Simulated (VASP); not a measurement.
# EuMn (Pm-3m) in VASP: notebook, part 3 of 3

VASP 6.6.1. Earlier steps stand in the parts before.

### Step 4. Single point, PBEsol, collinear spin, ferrimagnetic start (volume scaled by 1.040)

INCAR reads:

```
SYSTEM = EuMn
ALGO     = Normal         ! electronic algorithm
EDIFF    = 1E-7           ! SCF threshold, eV
ENCUT    = 520            ! plane-wave cutoff, eV
GGA      = PS             ! functional
ISIF     = 2              ! what is computed and relaxed
ISMEAR   = 0              ! smearing method
ISPIN    = 2              ! spin polarisation
LASPH    = .True.         ! aspherical terms in the spheres
LCHARG   = .False.        ! write CHGCAR
LMAXMIX  = 6              ! l up to which the mixer works
LORBIT   = 11             ! projections on sites
LREAL    = .False.        ! projectors in reciprocal space
LWAVE    = .False.        ! write WAVECAR
MAGMOM   = 7.42 -3.92     ! initial moments
NBANDS   = 26             ! bands
NELM     = 150            ! most SCF steps
PREC     = Accurate       ! precision mode
SIGMA    = 0.05           ! smearing width, eV
```

KPOINTS reads:

```
k-points
0
Gamma
  8 8 8
  0 0 0
```

POSCAR reads:

```
EuMn
1.0
    3.5649507499      0.0000000000      0.0000000000
    0.0000000000      3.5649507499      0.0000000000
    0.0000000000      0.0000000000      3.5649507499
Eu Mn
1 1
Direct
    0.0000000000      0.0000000000      0.0000000000
    0.5000000000      0.5000000000      0.5000000000
```

Potentials or basis: VASP PAW PBE potentials, release 64 (Eu, Mn_pv).

On the command line:

```bash
$ cat potpaw_PBE.64/Eu/POTCAR potpaw_PBE.64/Mn_pv/POTCAR > POTCAR
$ mpirun -np 1 vasp_std > vasp.out
```

OUTCAR:

```text
SYSTEM = EuMn
   EDIFF = 1E-7
   ENCUT = 520
   GGA = PS
   ISIF = 2
   ISMEAR = 0
   ISPIN = 2
   LASPH = .True.
   LORBIT = 11
   LREAL = .False.
   NELM = 150
   PREC = Accurate

 ion  position               nearest neighbor table
   1  0.000  0.000  0.000-   2 3.09   2 3.09   2 3.09   2 3.09   2 3.09   2 3.09   2 3.09   2 3.09

   2  0.500  0.500  0.500-   1 3.09   1 3.09   1 3.09   1 3.09   1 3.09   1 3.09   1 3.09   1 3.09

  LATTYP: Found a simple cubic cell.
 ALAT       =     3.5649507499

  Lattice vectors:

 A1 = (   3.5649507499,   0.0000000000,   0.0000000000)
 A2 = (   0.0000000000,   3.5649507499,   0.0000000000)
 A3 = (   0.0000000000,   0.0000000000,   3.5649507499)

Analysis of symmetry for initial positions (statically):
=====================================================================
 Subroutine PRICEL returns:
 Original cell was already a primitive cell.

 Routine SETGRP: Setting up the symmetry group for a
 simple cubic supercell.

 Subroutine GETGRP returns: Found 48 space group operations
 (whereof 48 operations were pure point group operations)
 out of a pool of 48 trial point group operations.

The static configuration has the point symmetry O_h .

Analysis of symmetry for dynamics (positions and initial velocities):
=====================================================================
 Subroutine PRICEL returns:
 Original cell was already a primitive cell.

 Routine SETGRP: Setting up the symmetry group for a
 simple cubic supercell.

 Subroutine GETGRP returns: Found 48 space group operations
 (whereof 48 operations were pure point group operations)
 out of a pool of 48 trial point group operations.

The dynamic configuration has the point symmetry O_h .

Analysis of structural, dynamic, and magnetic symmetry:
=====================================================================
 Subroutine PRICEL returns:
 Original cell was already a primitive cell.

 Routine SETGRP: Setting up the symmetry group for a
 simple cubic supercell.

 Subroutine GETGRP returns: Found 48 space group operations
 (whereof 48 operations were pure point group operations)
 out of a pool of 48 trial point group operations.

The overall configuration has the point symmetry O_h .

 Subroutine INISYM returns: Found 48 space group operations
 (whereof 48 operations are pure point group operations),
 and found     1 'primitive' translations

----------------------------------------------------------------------------------------

                                     Primitive cell

  volume of cell :      45.3065

  direct lattice vectors                    reciprocal lattice vectors
     3.564950750  0.000000000  0.000000000     0.280508784  0.000000000  0.000000000
     0.000000000  3.564950750  0.000000000     0.000000000  0.280508784  0.000000000
     0.000000000  0.000000000  3.564950750     0.000000000  0.000000000  0.280508784

  length of vectors
     3.564950750  3.564950750  3.564950750     0.280508784  0.280508784  0.280508784

  position of ions in fractional coordinates (direct lattice)
[... 71 lines left out ...]
   ISTART =      0    job   : 0-new  1-cont  2-samecut
   ICHARG =      2    charge: 1-file 2-atom 10-const
   ISPIN  =      2    spin polarized calculation?
   LNONCOLLINEAR =      F non collinear calculations
   LSORBIT =      F    spin-orbit coupling
   LASPH  =      T    aspherical Exc in radial PAW
   ENCUT  =  520.0 eV  38.22 Ry    6.18 a.u.   6.63  6.63  6.63*2*pi/ulx,y,z
   NELM   =    150;   NELMIN=  2; NELMDL= -5     # of ELM steps
   EDIFF  = 0.1E-06   stopping-criterion for ELM
   LREAL  =      F    real-space projection
   EDIFFG = 0.1E-05   stopping-criterion for IOM
   NSW    =      0    number of steps for IOM
   IBRION =     -1    ionic relax: 0-MD 1-quasi-New 2-CG
   NFREE  =      0    steps in history (QN), initial steepest desc. (CG)
   ISIF   =      2    stress and relaxation
   ISYM   =      2    0-nonsym 1-usesym 2-fastsym
   POTIM  = 0.5000    time-step for ionic-motion
   TEBEG  =    0.0;   TEEND  =   0.0 temperature during run
   PSTRESS=    0.0 pullay stress
   NELECT =      30.0000    total number of electrons
   NUPDOWN=      -1.0000    fix difference up-down
   EMIN   =  10.00;   EMAX   =-10.00  energy-range for DOS
   EFERMI =   0.00;   METHOD = LEGACY
   ISMEAR =     0;   SIGMA  =   0.05  broadening in eV -4-tet -1-fermi 0-gaus
   EFERMI_NEDOS =   21; number of points for ismear=-14 and -15
   IALGO  =     38    algorithm
   IMIX   =      4    mixing-type and parameters
     AMIX     =   0.40;   BMIX     =  1.00
     AMIX_MAG =   1.60;   BMIX_MAG =  1.00
  volume/ion in A,a.u.               =      22.65       152.87
  Fermi-wavevector in a.u.,A,eV,Ry     =   1.426905  2.696459 27.702248  2.036058
  Thomas-Fermi vector in A             =   2.547132
   LORBIT       =     11    0 simple, 1 ext, 2 COOP (PROOUT), +10 PAW based schemes
   GGA     = PS    functional components
   LHFCALC =     F    Hartree Fock is set to
   AEXX    =    0.0000 exact exchange contribution
   IVDW    =     0    specifies the selected vdW correction
   LEPSILON=     F    determine dielectric tensor
   LRPA    =     F    only Hartree local field effects (RPA)
 spin polarized calculation
 Gauss-broadening in eV      SIGMA  =   0.05
  energy-cutoff  :      520.00
  volume of cell :       45.31
 maximum number of plane-waves:      1236
 NGX is ok and might be reduce to    28
   NGX = 13   NGY = 13   NGZ = 13

 number of electron      30.0000022 magnetization       3.5555632

 Free energy of the ion-electron system (eV)
  ---------------------------------------------------
  ext. energy  EPLUGINS =         0.00000000
  ---------------------------------------------------
  free energy    TOTEN  =       -20.62931450 eV

  energy without entropy =      -20.62764243  energy(sigma->0) =      -20.62847847

 E-fermi :   4.4659     XC(G=0): -11.0218

 val. band max:        4.4239510980   @ k =   0.5000   0.3750   0.1250
 cond. band min:       4.5099368994   @ k =   0.3750   0.2500   0.1250
 fundamental gap:      0.0859858013
 Fermi energy:         4.4658812912

 spin component 1

 k-point     1 :       0.0000    0.0000    0.0000
  band No.  band energies     occupation
      1     -41.4490      1.00000
      2     -41.4490      1.00000
      3     -41.4490      1.00000
      4     -36.7482      1.00000
      5     -15.2355      1.00000
      6     -15.2355      1.00000
[... 685 lines left out ...]
     25       9.8191      0.00000
     26      11.8548      0.00000

 [... further k-points ...]

 spin component 2

 k-point     1 :       0.0000    0.0000    0.0000
  band No.  band energies     occupation
      1     -45.1206      1.00000
      2     -45.1206      1.00000
      3     -45.1206      1.00000
      4     -33.7150      1.00000
      5     -12.9350      1.00000
      6     -12.9350      1.00000
[... 685 lines left out ...]
     25      10.1744      0.00000
     26      13.1444      0.00000

 [... further k-points ...]

------------------------ aborting loop because EDIFF is reached ----------------------------------------

  FORCE on cell =-STRESS in cart. coord.  units (eV):
  Direction    XX          YY          ZZ          XY          YZ          ZX
  --------------------------------------------------------------------------------------
  -------------------------------------------------------------------------------------
  Total       -0.4769210     -0.4769210     -0.4769210     -0.0000000     -0.0000000      0.0000000
  in kB      -16.8653913    -16.8653913    -16.8653913     -0.0000000     -0.0000000      0.0000000
  external PRESSURE =     -16.8653913 kB  Pullay stress =       0.0000000 kB

 VOLUME and BASIS-vectors are now :
 -----------------------------------------------------------------------------
  energy-cutoff  :      520.00
  volume of cell :       45.31
      direct lattice vectors                 reciprocal lattice vectors
     3.564950750  0.000000000  0.000000000     0.280508784  0.000000000  0.000000000
     0.000000000  3.564950750  0.000000000     0.000000000  0.280508784  0.000000000
     0.000000000  0.000000000  3.564950750     0.000000000  0.000000000  0.280508784

 POSITION                                       TOTAL-FORCE (eV/Angst)
 -----------------------------------------------------------------------------------
      0.00000      0.00000      0.00000         0.000000      0.000000      0.000000
      1.78248      1.78248      1.78248         0.000000      0.000000      0.000000
 -----------------------------------------------------------------------------------
    total drift:                                0.000000      0.000000      0.000000

  FREE ENERGIE OF THE ION-ELECTRON SYSTEM (eV)
  ---------------------------------------------------
  free  energy   TOTEN  =       -20.6293145023 eV

  energy  without entropy=      -20.6276424329  energy(sigma->0) =      -20.62847847

 total charge

# of ion       s       p       d       f       tot
--------------------------------------------------
    1        2.082   5.666   0.552   6.472  14.772
    2        0.390   6.127   4.984   0.000  11.501
--------------------------------------------------
tot          2.472  11.793   5.536   6.472  26.273

 magnetization (x)

# of ion       s       p       d       f       tot
--------------------------------------------------
    1        0.017  -0.090   0.238   6.436   6.600
    2       -0.053   0.028  -3.493   0.000  -3.517
--------------------------------------------------
tot         -0.036  -0.062  -3.255   6.436   3.083
```

Run time: 2.4 min. Hardware: 1 thread of Intel Xeon Platinum 8259CL at 2.50GHz (Skylake/Cascade Lake), shared host; peak memory 0.23 GiB.

What came out:

```
Free energy                                           : -20.6293 eV
Pressure                                              : -1.7 GPa
Net moment                                            : 3.56 μB per cell
Site moments                                          : Eu +6.60; Mn -3.52 μB
Valence electrons inside the program's atomic spheres : Eu 14.77; Mn 11.50
```

Caveat: the PAW data sets were made with another functional, which shifts forces and pressure a little; spin-orbit coupling is left out, which moves the levels of the heavy elements; without U or exact exchange the f levels are misplaced, which can close gaps and shift moments and volumes.

### Step 5. The runs side by side

```csv
cell,gap on the mesh (eV),pressure (GPa),moment (μB)
"a = 3.519 Å, 2 atoms",none,0.0,3.56
"a = 3.542 Å, 2 atoms",none,-0.9,3.56
"a = 3.565 Å, 2 atoms",none,-1.7,3.56
```

Alike in all rows: task single point; level PBEsol; potentials or basis VASP PAW PBE potentials, release 64 (Eu, Mn_pv); spin collinear, ferrimagnetic start; k mesh 8 × 8 × 8; cutoff (eV) 520; smearing gaussian 0.05 eV.

Caveats: the PAW data sets were made with another functional, which shifts forces and pressure a little; spin-orbit coupling is left out, which moves the levels of the heavy elements; without U or exact exchange the f levels are misplaced, which can close gaps and shift moments and volumes.

Total energies depend on the potentials used, so only differences within one code and one set of settings carry meaning.
